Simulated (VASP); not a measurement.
Input of a VASP 6.6.1 run:

INCAR

```
SYSTEM = MgS5
PREC     = Accurate       ! precision mode
ENCUT    = 840            ! plane-wave cutoff, eV
EDIFF    = 1E-6           ! SCF threshold, eV
ISMEAR   = 0              ! smearing method
SIGMA    = 0.1            ! smearing width, eV
LREAL    = .False.        ! projectors in reciprocal space
LASPH    = .True.         ! aspherical terms in the spheres
NELM     = 120            ! most SCF steps
ALGO     = Normal         ! electronic algorithm
ISIF     = 2              ! what is computed and relaxed
LWAVE    = .False.        ! write WAVECAR
LCHARG   = .False.        ! write CHGCAR
GGA      = PE             ! functional
NBANDS   = 29             ! bands
GGA_COMPAT= .False.
```

The input KPOINTS:

```
Automatic mesh
0
Gamma
  6 6 2
  0 0 0
```

File POSCAR:

```
MgS5
1.0
    4.6503363597      0.0000000000      0.0000000000
   -2.3251681799      4.0273094236      0.0000000000
    0.0000000000      0.0000000000      7.3592561543
Mg S
1 5
Direct
    0.0000000000      0.0000000000      0.0000000000
    0.0000000000      0.7365489813      0.5000000000
    0.7365489813      0.0000000000      0.5000000000
    0.2634510187      0.2634510187      0.5000000000
    0.6666666667      0.3333333333      0.0000000000
    0.3333333333      0.6666666667      0.0000000000
```

Potentials or basis: VASP PAW PBE potentials, release 64 (Mg_sv, S).

The run is started by

```bash
$ cat potpaw_PBE.64/Mg_sv/POTCAR potpaw_PBE.64/S/POTCAR > POTCAR
$ mpirun -np 1 vasp_std > vasp.out
```

Q: Predict the largest force.

A: 0.201 eV/Å.

Q: Predict the band gap on the k mesh.

A: Zero (bands 20 and 21 overlap by 0.56 eV).

Q: Predict the pressure.

A: -0.3 GPa.

Stress tensor (GPa, compression positive):
```
-0.40  0.00  0.00
 0.00 -0.40  0.00
 0.00  0.00 -0.11
```

Caveat: the k points lie up to 0.43 Å⁻¹ apart, too coarse for converged energies and pressures of a metal; semilocal functionals underestimate gaps, and a narrow one can read as zero.

Cost: the PBE single point behind this (6 atoms in its input) took 1.7 min of wall time on one MPI rank of Intel Xeon Platinum 8259CL (Skylake/Cascade Lake). The host was shared, so the time is rough.
